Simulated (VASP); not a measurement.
# AgCl (F-43m) in VASP: notebook

Runs on AgCl. Level: HSE06. Tasks: single point, relaxation of cell and atoms.

All numbers are computed with VASP 6.6.1; they aren't measurements. Logs are shortened: lines on timing, memory, paths and dates and some standing lists are left out, and cuts for length are marked.

### Step 1. The cell of the first run

Symmetry: F-43m, No. 216, cubic system. The conventional cell has a = 6.054 Å, b = 6.054 Å, c = 6.054 Å, α = 90.00°, β = 90.00°, γ = 90.00°. Ag (site symmetry -43m) has 4 Cl at 2.62 Å within 3.5 Å. Within 3.5 Å of Cl (site symmetry -43m) lie 4 Ag at 2.62 Å.

### Step 2. Single point, HSE06

Contents of POSCAR:

```
AgCl
1.0
    0.0000000000      3.0271849910      3.0271849910
    3.0271849910      0.0000000000      3.0271849910
    3.0271849910      3.0271849910      0.0000000000
Ag Cl
1 1
Direct
    0.0000000000      0.0000000000      0.0000000000
    0.2500000000      0.2500000000      0.2500000000
```

Contents of INCAR.step1:

```
ALGO = Normal
EDIFF = 1E-5
ENCUT = 520
GGA = PE
ISIF = 2
ISMEAR = -1
LASPH = True
LCHARG = False
LREAL = False
LWAVE = True
NBANDS = 16
NELM = 100
PREC = Accurate
SIGMA = 0.02
```

Contents of INCAR.step2:

```
ALGO = Normal
EDIFF = 1E-6
ENCUT = 520
GGA = PE
HFSCREEN = 0.2079
ISIF = 2
ISMEAR = -1
ISTART = 1
LASPH = True
LCHARG = False
LHFCALC = True
LREAL = False
LWAVE = False
NBANDS = 16
NELM = 100
PREC = Accurate
PRECFOCK = Normal
SIGMA = 0.02
```

Contents of KPOINTS:

```
k-points
0
Gamma
  4 4 4
```

Potentials or basis: VASP PAW PBE potentials, release 64 (Ag, Cl).

On the command line:

```bash
> cat potpaw_PBE.64/Ag/POTCAR potpaw_PBE.64/Cl/POTCAR > POTCAR
> cp INCAR.step1 INCAR
> mpirun -np 1 vasp_std > vasp.out
> cp INCAR.step2 INCAR
> mpirun -np 1 vasp_std > vasp.out
```

OUTCAR:

```text
EDIFF = 1E-6
   ENCUT = 520
   GGA = PE
   HFSCREEN = 0.2079
   ISIF = 2
   ISMEAR = -1
   ISTART = 1
   LASPH = True
   LHFCALC = True
   LREAL = False
   NELM = 100
   PREC = Accurate
   PRECFOCK = Normal

 ion  position               nearest neighbor table
   1  0.000  0.000  0.000-   2 2.62   2 2.62   2 2.62   2 2.62
   2  0.250  0.250  0.250-   1 2.62   1 2.62   1 2.62   1 2.62

  LATTYP: Found a face centered cubic cell.
 ALAT       =     6.0543699820

  Lattice vectors:

 A1 = (   0.0000000000,   3.0271849910,   3.0271849910)
 A2 = (   3.0271849910,   0.0000000000,   3.0271849910)
 A3 = (   3.0271849910,   3.0271849910,   0.0000000000)

Analysis of symmetry for initial positions (statically):
=====================================================================
 Subroutine PRICEL returns:
 Original cell was already a primitive cell.

 Routine SETGRP: Setting up the symmetry group for a
 face centered cubic supercell.

 Subroutine GETGRP returns: Found 24 space group operations
 (whereof 24 operations were pure point group operations)
 out of a pool of 48 trial point group operations.

The static configuration has the point symmetry T_d .

Analysis of symmetry for dynamics (positions and initial velocities):
=====================================================================
 Subroutine PRICEL returns:
 Original cell was already a primitive cell.

 Routine SETGRP: Setting up the symmetry group for a
 face centered cubic supercell.

 Subroutine GETGRP returns: Found 24 space group operations
 (whereof 24 operations were pure point group operations)
 out of a pool of 48 trial point group operations.

The dynamic configuration has the point symmetry T_d .

 Subroutine INISYM returns: Found 24 space group operations
 (whereof 24 operations are pure point group operations),
 and found     1 'primitive' translations

----------------------------------------------------------------------------------------

                                     Primitive cell

  volume of cell :      55.4813

  direct lattice vectors                    reciprocal lattice vectors
     0.000000000  3.027184991  3.027184991    -0.165169952  0.165169952  0.165169952
     3.027184991  0.000000000  3.027184991     0.165169952 -0.165169952  0.165169952
     3.027184991  3.027184991  0.000000000     0.165169952  0.165169952 -0.165169952

  length of vectors
     4.281086070  4.281086070  4.281086070     0.286082749  0.286082749  0.286082749

  position of ions in fractional coordinates (direct lattice)
     0.000000000  0.000000000  0.000000000
     0.250000000  0.250000000  0.250000000

  ion indices of the primitive-cell ions
   primitive index   ion index
                 1           1
                 2           2

----------------------------------------------------------------------------------------

 KPOINTS: k-points

Automatic generation of k-mesh.
 Grid dimensions read from file:
 generate k-points for:    4    4    4

 Generating k-lattice:

  Cartesian coordinates                     Fractional coordinates (reciprocal lattice)
    -0.041292488  0.041292488  0.041292488     0.250000000  0.000000000  0.000000000
     0.041292488 -0.041292488  0.041292488     0.000000000  0.250000000  0.000000000
     0.041292488  0.041292488 -0.041292488     0.000000000  0.000000000  0.250000000

  Length of vectors
     0.071520687  0.071520687  0.071520687

  Shift w.r.t. Gamma in fractional coordinates (k-lattice)
     0.000000000  0.000000000  0.000000000

 Subroutine IBZKPT returns following result:
 ===========================================

 Found      8 irreducible k-points:

 Following reciprocal coordinates:
            Coordinates               Weight
  0.000000  0.000000  0.000000      1.000000
  0.250000  0.000000  0.000000      8.000000
  0.500000  0.000000  0.000000      4.000000
  0.250000  0.250000  0.000000      6.000000
  0.500000  0.250000  0.000000     24.000000
 -0.250000  0.250000  0.000000     12.000000
  0.500000  0.500000  0.000000      3.000000
 -0.250000  0.500000  0.250000      6.000000
   k-points           NKPTS =      8   k-points in BZ     NKDIM =     64   number of bands    NBANDS=     16
   number of dos      NEDOS =    301   number of ions     NIONS =      2
   total plane-waves  NPLWV =  32768
   dimension x,y,z NGX =    32 NGY =   32 NGZ =   32
   dimension x,y,z NGXF=    64 NGYF=   64 NGZF=   64
   ions per type =               1   1
   NGX,Y,Z   is equivalent  to a cutoff of  12.43, 12.43, 12.43 a.u.
   NGXF,Y,Z  is equivalent  to a cutoff of  24.85, 24.85, 24.85 a.u.
 SYSTEM =  unknown system
   PREC   = accura    normal or accurate (medium, high low for compatibility)
   ISTART =      1    job   : 0-new  1-cont  2-samecut
   ICHARG =      0    charge: 1-file 2-atom 10-const
   ISPIN  =      1    spin polarized calculation?
   LNONCOLLINEAR =      F non collinear calculations
   LSORBIT =      F    spin-orbit coupling
   LASPH  =      T    aspherical Exc in radial PAW
   ENCUT  =  520.0 eV  38.22 Ry    6.18 a.u.   7.96  7.96  7.96*2*pi/ulx,y,z
   NELM   =    100;   NELMIN=  2; NELMDL=  0     # of ELM steps
   EDIFF  = 0.1E-05   stopping-criterion for ELM
   LREAL  =      F    real-space projection
   EDIFFG = 0.1E-04   stopping-criterion for IOM
   NSW    =      0    number of steps for IOM
   IBRION =     -1    ionic relax: 0-MD 1-quasi-New 2-CG
   NFREE  =      0    steps in history (QN), initial steepest desc. (CG)
   ISIF   =      2    stress and relaxation
   ISYM   =      3    0-nonsym 1-usesym 2-fastsym
   POTIM  = 0.5000    time-step for ionic-motion
   TEBEG  =    0.0;   TEEND  =   0.0 temperature during run
   PSTRESS=    0.0 pullay stress
   NELECT =      18.0000    total number of electrons
   NUPDOWN=      -1.0000    fix difference up-down
   EMIN   =  10.00;   EMAX   =-10.00  energy-range for DOS
   EFERMI =   0.00;   METHOD = LEGACY
   ISMEAR =    -1;   SIGMA  =   0.02  broadening in eV -4-tet -1-fermi 0-gaus
   EFERMI_NEDOS =   21; number of points for ismear=-14 and -15
   IALGO  =     38    algorithm
   IMIX   =      1    mixing-type and parameters
     AMIX     =   0.40;   BMIX     =  1.00
     AMIX_MAG =   1.60;   BMIX_MAG =  1.00
  volume/ion in A,a.u.               =      27.74       187.20
  Fermi-wavevector in a.u.,A,eV,Ry     =   1.124907  2.125766 17.217034  1.265416
  Thomas-Fermi vector in A             =   2.261582
   LORBIT       =      0    0 simple, 1 ext, 2 COOP (PROOUT), +10 PAW based schemes
   GGA     = PE    functional components
   LHFCALC =     T    Hartree Fock is set to
   PRECFOCK=normal    Normal, Fast or Accurate (Low or Medium for compatibility)
   ENCUT4O =  -1.0   cutoff for four orbital integrals eV
   NKREDX  =     1    reduce k-point grid by
   NKREDY  =     1    reduce k-point grid by
   NKREDZ  =     1    reduce k-point grid by
   AEXX    =    0.2500 exact exchange contribution
   HFSCREEN=    0.2079 screening length (either q_TF or 0.3 A-1)
   HFSCREENC=   0.2079 screening length for correlation (either q_TF or 0.3 A-1)
   ENCUTFOCK=  -1.0 apply spherical cutoff to Coloumb kernel
   IVDW    =     0    specifies the selected vdW correction
   LEPSILON=     F    determine dielectric tensor
   LRPA    =     F    only Hartree local field effects (RPA)
 non-spin polarized calculation
  energy-cutoff  :      520.00
  volume of cell :       55.48
 maximum number of plane-waves:      1524
  NGX = 24; NGY = 24; NGZ = 24

 number of electron      17.9999994 magnetization

 Free energy of the ion-electron system (eV)
  ---------------------------------------------------
  ext. energy  EPLUGINS =         0.00000000
  ---------------------------------------------------
  free energy    TOTEN  =        -6.67915279 eV

  energy without entropy =       -6.67915279  energy(sigma->0) =       -6.67915279

 E-fermi :   0.8283     XC(G=0):  -6.9508

 val. band max:        0.4063886317   @ k =   0.0000   0.0000   0.0000
 cond. band min:       3.1540667635   @ k =   0.0000   0.0000   0.0000
 fundamental gap:      2.7476781317
 Fermi energy:         0.8283155940

 k-point     1 :       0.0000    0.0000    0.0000
  band No.  band energies     occupation
      1     -15.3514      2.00000
      2      -3.7971      2.00000
      3      -3.7971      2.00000
      4      -3.7971      2.00000
      5      -2.0166      2.00000
      6      -2.0166      2.00000
      7       0.4064      2.00000
      8       0.4064      2.00000
      9       0.4064      2.00000
     10       3.1541      0.00000
     11      10.1312      0.00000
     12      10.1312      0.00000
     13      10.1312      0.00000
     14      14.7075      0.00000
     15      14.7075      0.00000
     16      14.7694      0.00000

 k-point     2 :       0.2500    0.0000    0.0000
  band No.  band energies     occupation
      1     -15.2638      2.00000
      2      -3.7692      2.00000
      3      -3.6851      2.00000
      4      -3.6851      2.00000
      5      -2.0156      2.00000
      6      -2.0156      2.00000
      7      -0.7706      2.00000
      8       0.1296      2.00000
      9       0.1296      2.00000
     10       4.5895      0.00000
     11       8.8941      0.00000
     12      10.4976      0.00000
     13      10.4976      0.00000
     14      13.8126      0.00000
     15      13.8126      0.00000
     16      14.2336      0.00000

 k-point     3 :       0.5000    0.0000    0.0000
  band No.  band energies     occupation
      1     -15.1746      2.00000
      2      -3.5811      2.00000
      3      -3.5811      2.00000
      4      -3.5325      2.00000
      5      -1.9593      2.00000
      6      -1.9593      2.00000
      7      -1.8796      2.00000
      8      -0.1852      2.00000
      9      -0.1852      2.00000
     10       5.7406      0.00000
     11       8.5577      0.00000
     12      10.4370      0.00000
     13      10.4370      0.00000
     14      13.7950      0.00000
     15      15.5275      0.00000
     16      15.5275      0.00000

 k-point     4 :       0.2500    0.2500    0.0000
  band No.  band energies     occupation
      1     -15.2352      2.00000
      2      -3.9070      2.00000
      3      -3.5550      2.00000
      4      -3.5550      2.00000
      5      -2.1043      2.00000
      6      -1.9509      2.00000
      7      -0.5298      2.00000
      8      -0.2713      2.00000
      9      -0.2713      2.00000
     10       5.0487      0.00000
     11       8.4412      0.00000
     12      11.0258      0.00000
     13      11.0258      0.00000
     14      11.3378      0.00000
     15      14.8776      0.00000
     16      17.2396      0.00000

 k-point     5 :       0.5000    0.2500    0.0000
  band No.  band energies     occupation
      1     -15.1469      2.00000
      2      -3.7547      2.00000
      3      -3.4053      2.00000
      4      -3.3171      2.00000
      5      -1.9941      2.00000
      6      -1.9393      2.00000
      7      -1.6993      2.00000
      8      -0.7001      2.00000
      9      -0.5804      2.00000
     10       6.6330      0.00000
     11       8.0644      0.00000
     12       9.8838      0.00000
     13      11.2858      0.00000
     14      12.6951      0.00000
     15      15.6292      0.00000
     16      16.1085      0.00000

 k-point     6 :      -0.2500    0.2500    0.0000
  band No.  band energies     occupation
      1     -15.1759      2.00000
      2      -3.6263      2.00000
      3      -3.5446      2.00000
      4      -3.5166      2.00000
      5      -2.0449      2.00000
      6      -1.9705      2.00000
      7      -1.3715      2.00000
      8      -0.7926      2.00000
      9      -0.1392      2.00000
     10       6.2088      0.00000
     11       8.7731      0.00000
     12       9.1521      0.00000
     13      10.9525      0.00000
     14      13.4918      0.00000
     15      14.7897      0.00000
     16      15.9544      0.00000

 k-point     7 :       0.5000    0.5000    0.0000
  band No.  band energies     occupation
      1     -15.1183      2.00000
      2      -3.9317      2.00000
      3      -3.1859      2.00000
      4      -3.1859      2.00000
      5      -1.9599      2.00000
      6      -1.8841      2.00000
      7      -1.4650      2.00000
      8      -1.0440      2.00000
      9      -1.0440      2.00000
     10       6.6188      0.00000
     11       7.4994      0.00000
     12      10.5175      0.00000
     13      12.7167      0.00000
     14      12.7167      0.00000
     15      15.0941      0.00000
     16      16.2319      0.00000

 k-point     8 :      -0.2500    0.5000    0.2500
  band No.  band energies     occupation
      1     -15.1180      2.00000
      2      -3.6761      2.00000
      3      -3.3362      2.00000
      4      -3.1836      2.00000
      5      -2.0785      2.00000
      6      -1.7484      2.00000
      7      -1.6999      2.00000
      8      -1.4167      2.00000
      9      -0.7083      2.00000
     10       7.6647      0.00000
     11       7.9436      0.00000
     12       9.8392      0.00000
     13      10.3600      0.00000
     14      13.4526      0.00000
     15      15.3190      0.00000
     16      15.7521      0.00000

------------------------ aborting loop because EDIFF is reached ----------------------------------------

  FORCE on cell =-STRESS in cart. coord.  units (eV):
  Direction    XX          YY          ZZ          XY          YZ          ZX
  --------------------------------------------------------------------------------------
  -------------------------------------------------------------------------------------
  Total       -0.0457629     -0.0457629     -0.0457629     -0.0000000     -0.0000000      0.0000000
  in kB       -1.3215296     -1.3215296     -1.3215296     -0.0000000     -0.0000000      0.0000000
  external PRESSURE =      -1.3215296 kB  Pullay stress =       0.0000000 kB

 VOLUME and BASIS-vectors are now :
 -----------------------------------------------------------------------------
  energy-cutoff  :      520.00
  volume of cell :       55.48
      direct lattice vectors                 reciprocal lattice vectors
     0.000000000  3.027184991  3.027184991    -0.165169952  0.165169952  0.165169952
     3.027184991  0.000000000  3.027184991     0.165169952 -0.165169952  0.165169952
     3.027184991  3.027184991  0.000000000     0.165169952  0.165169952 -0.165169952

 POSITION                                       TOTAL-FORCE (eV/Angst)
 -----------------------------------------------------------------------------------
      0.00000      0.00000      0.00000         0.000000      0.000000      0.000000
      1.51359      1.51359      1.51359        -0.000000     -0.000000     -0.000000
 -----------------------------------------------------------------------------------
    total drift:                                0.000030      0.000111      0.000122

  FREE ENERGIE OF THE ION-ELECTRON SYSTEM (eV)
  ---------------------------------------------------
  free  energy   TOTEN  =        -6.6791527859 eV

  energy  without entropy=       -6.6791527858  energy(sigma->0) =       -6.67915279
```

Wall time 8 min (1 thread of Intel Xeon 8259CL, shared host); peak memory 0.29 GiB.

What came out:

- Free energy: -6.6792 eV
- Pressure: -0.1 GPa
- Band gap on the k mesh: 2.75 eV

Caveat: the k points lie up to 0.45 Å⁻¹ apart; the structure was generated, so it needn't be the stable form of AgCl; the PAW data sets were made with another functional, which shifts forces and pressure a little.

### Step 3. Relaxation of cell and atoms, HSE06

This run uses another cell than the first one, of 26.82 Å³/atom.

Contents of POSCAR:

```
AgCl
1.0
    0.0000000000      2.9932645783      2.9932645783
    2.9932645783      0.0000000000      2.9932645783
    2.9932645783      2.9932645783      0.0000000000
Ag Cl
1 1
Direct
    0.0000000000      0.0000000000      0.0000000000
    0.2500000000      0.2500000000      0.2500000000
```

Contents of INCAR.step1:

```
SYSTEM = AgCl
PREC     = Accurate       ! precision mode
ENCUT    = 600            ! plane-wave cutoff, eV
EDIFF    = 1E-5           ! SCF threshold, eV
ISMEAR   = -1             ! smearing method
SIGMA    = 0.02           ! smearing width, eV
LREAL    = .False.        ! projectors in reciprocal space
LASPH    = .True.         ! aspherical terms in the spheres
NELM     = 100            ! most SCF steps
ALGO     = Normal         ! electronic algorithm
LWAVE    = .True.         ! write WAVECAR
LCHARG   = .False.        ! write CHGCAR
GGA      = PE             ! functional
NBANDS   = 16             ! bands
```

Contents of INCAR.step2:

```
SYSTEM = AgCl
PREC     = Accurate       ! precision mode
ENCUT    = 600            ! plane-wave cutoff, eV
EDIFF    = 1E-6           ! SCF threshold, eV
ISMEAR   = -1             ! smearing method
SIGMA    = 0.02           ! smearing width, eV
LREAL    = .False.        ! projectors in reciprocal space
LASPH    = .True.         ! aspherical terms in the spheres
NELM     = 100            ! most SCF steps
ALGO     = Normal         ! electronic algorithm
ISIF     = 3              ! what is computed and relaxed
LWAVE    = .False.        ! write WAVECAR
LCHARG   = .False.        ! write CHGCAR
GGA      = PE             ! functional
LHFCALC  = .True.         ! exact exchange
HFSCREEN = 0.2079         ! screening, 1/A
PRECFOCK = Normal       
IBRION   = 2              ! ionic algorithm
NSW      = 80             ! ionic steps
EDIFFG   = -0.005         ! ionic threshold
ISTART   = 1
```

Contents of KPOINTS:

```
regular mesh
0
Gamma
  4 4 4
  0 0 0
```

Potentials or basis: VASP PAW PBE potentials, release 64 (Ag, Cl).

On the command line:

```bash
> cat potpaw_PBE.64/Ag/POTCAR potpaw_PBE.64/Cl/POTCAR > POTCAR
> cp INCAR.step1 INCAR
> mpirun -np 1 vasp_std > vasp.out
> cp INCAR.step2 INCAR
> mpirun -np 1 vasp_std > vasp.out
```

It took 49 min on 1 thread of Intel Xeon 8259CL, shared host; peak memory 0.34 GiB.

The run converged. Its results:

| Quantity | Value |
| --- | --- |
| Free energy | -6.6792 eV |
| Relaxed volume | 27.65 Å³/atom |
| Relaxed cell | a = 4.276 Å, b = 4.276 Å, c = 4.276 Å, α = 60.00°, β = 60.00°, γ = 60.00° |
| Space group after relaxing (to 0.1 Å) | F-43m (No. 216) |
| Energy gained by relaxing | 2.6 meV/atom |
| Ionic steps | 3 |
| Pressure after relaxing | 0.0 GPa |
| Band gap on the k mesh | 2.74 eV |

The path:
| step | energy change (eV) | largest force (eV/Å) | pressure (GPa) | volume (Å³) |
| --- | --- | --- | --- | --- |
| 1 | 0.0000 | 0.0000 | 0.99 | 53.64 |
| 2 | -0.0050 | 0.0000 | 0.22 | 54.94 |
| 3 | -0.0053 | 0.0000 | 0.01 | 55.30 |

Final structure:
```yaml
crystal:
  lattice:
    - [0.00000, 3.02384, 3.02384]
    - [3.02384, 0.00000, 3.02384]
    - [3.02384, 3.02384, 0.00000]
  atoms:
    - { symbol: Ag, position: [0.00000, 0.00000, 0.00000] }
    - { symbol: Cl, position: [0.25000, 0.25000, 0.25000] }
```

Levels at points of the mesh, in eV from the valence-band top:
```
           k point  band 5  band 6  band 7  band 8  band 9  band 10  band 11  band 12  band 13
(0.00, 0.00, 0.00)   -2.43   -2.43    0.00    0.00    0.00     2.74     9.72     9.72     9.72
(0.50, 0.00, 0.00)   -2.38   -2.38   -2.30   -0.60   -0.60     5.33     8.16    10.03    10.03
(0.50, 0.50, 0.00)   -2.38   -2.30   -1.88   -1.46   -1.46     6.21     7.10    10.12    12.33
```

Caveat: the k points lie up to 0.45 Å⁻¹ apart in the final cell; the structure was generated, so it needn't be the stable form of AgCl; the PAW data sets were made with another functional, which shifts forces and pressure a little.
